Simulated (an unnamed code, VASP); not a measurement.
# Two plane-wave programs on Al3InSb4

Contents of INCAR:

```
SYSTEM = Al3InSb4
PREC     = Accurate       ! precision mode
ENCUT    = 500            ! plane-wave cutoff, eV
EDIFF    = 1E-6           ! SCF threshold, eV
ISMEAR   = -1             ! smearing method
SIGMA    = 0.02           ! smearing width, eV
LREAL    = .False.        ! projectors in reciprocal space
LASPH    = .True.         ! aspherical terms in the spheres
NELM     = 120            ! most SCF steps
ALGO     = Normal         ! electronic algorithm
ISIF     = 2              ! what is computed and relaxed
LWAVE    = .False.        ! write WAVECAR
LCHARG   = .False.        ! write CHGCAR
GGA      = PE             ! functional
NBANDS   = 31             ! bands
GGA_COMPAT= .False.
```

KPOINTS

```
Automatic mesh
0
Gamma
  6 6 6
  0 0 0
```

The input POSCAR:

```
Al3InSb4
1.0
   -3.1340195944      3.1340195944      6.2622865926
    3.1340195944     -3.1340195944      6.2622865926
    3.1340195944      3.1340195944     -6.2622865926
Al Sb In
3 4 1
Direct
    0.7500000000      0.2500000000      0.5000000000
    0.5000000000      0.5000000000      0.0000000000
    0.2500000000      0.7500000000      0.5000000000
    0.1313277124      0.6102334572      0.0000000000
    0.8686722876      0.8686722876      0.4789057449
    0.6102334572      0.1313277124      0.0000000000
    0.3897665428      0.3897665428      0.5210942551
    0.0000000000      0.0000000000      0.0000000000
```

Input for the unnamed code:

```yaml
crystal:
  lattice:
    - [-3.1340195944, 3.1340195944, 6.2622865926]
    - [3.1340195944, -3.1340195944, 6.2622865926]
    - [3.1340195944, 3.1340195944, -6.2622865926]
  atoms:
    - { symbol: Al, position: [0.75, 0.25, 0.5] }
    - { symbol: Sb, position: [0.1313277124, 0.6102334572, 0.0] }
    - { symbol: Al, position: [0.5, 0.5, 0.0] }
    - { symbol: Sb, position: [0.8686722876, 0.8686722876, 0.4789057449] }
    - { symbol: Al, position: [0.25, 0.75, 0.5] }
    - { symbol: Sb, position: [0.6102334572, 0.1313277124, 0.0] }
    - { symbol: In, position: [0.0, 0.0, 0.0] }
    - { symbol: Sb, position: [0.3897665428, 0.3897665428, 0.5210942551] }
kpoints:
  mp_grid: { grid: [6, 6, 6] }
  band_path:
    path:
      - [[0.0, 0.0, 0.0], [1.61837708508e-18, -1.61837708508e-18, 0.5], [0.25, 0.25, 0.25], [3.410447532484e-17, 0.5, -3.410447532484e-17], [0.0, 0.0, 0.0], [0.5, 0.5, -0.5], [0.3126148789334, 0.6873851210666, -0.3126148789334]]
      - [[-0.3126148789334, 0.3126148789334, 0.3126148789334], [0.0, 0.0, 0.0]]
      - [[1.61837708508e-18, -1.61837708508e-18, 0.5], [-0.1252297578668, 0.1252297578668, 0.5]]
      - [[0.5, 0.5, -0.1252297578668], [0.5, 0.5, -0.5]]
    npoints: 10
hamiltonian:
  xc: pbe
scf:
  occupations: { method: fermi_dirac, width: 0.02 }
  n_extra_bands: 6
output:
  forces: true
  stress: true
  eigenvalues: true
  write_density: true
  write_potential: true
  elf: true
  volumetric_format: npy
```

Alike in both runs: task single point; functional PBE; k mesh 6 × 6 × 6; occupations fermi-dirac, width 0.02 eV; no spin polarisation.

|  | VASP | unnamed code |
| --- | --- | --- |
| version | VASP 6.6.1 | unnamed code |
| potentials or method | VASP PAW PBE potentials, release 64 (Al, Sb, In_d) | plane waves, PAW |
| plane-wave cutoff (eV) | 500 | 420 |
| valence electrons in the cell | 42 | 82 |

|  | VASP | unnamed code | unnamed code less VASP |
| --- | --- | --- | --- |
| gap on the k mesh at the Fermi level (eV) | 0.97 | 0.97 | +0.006 |
| pressure (GPa) | 1.4 | 1.3 | -0.14 |
| rms of the force components (eV/Å) | 0.012 | 0.018 | +0.0066 |

VASP's potentials hold 42 valence electrons a cell and the unnamed code's 82, so a difference there can come from the potentials and not from the codes.

Neither program's run includes spin-orbit coupling.

How long it took:

|  | unnamed code | VASP |
| --- | --- | --- |
| wall time | 31 s | not given |
| run on | 2 threads | 1 core |
| processor | AMD EPYC 7R13 (Zen 3) | virtual AMD Turin |
| launch command | `dft run input.yaml --threads 2 --pin off --max-ram 20275MiB --backend cpu --events-out ev --progress --plain --runs-dir out` | `mpirun -np 1 vasp_std > vasp.out` |

Each run was timed once on a shared host, so it is rough. A run may also have computed things that aren't shown. The unnamed code was a development build.
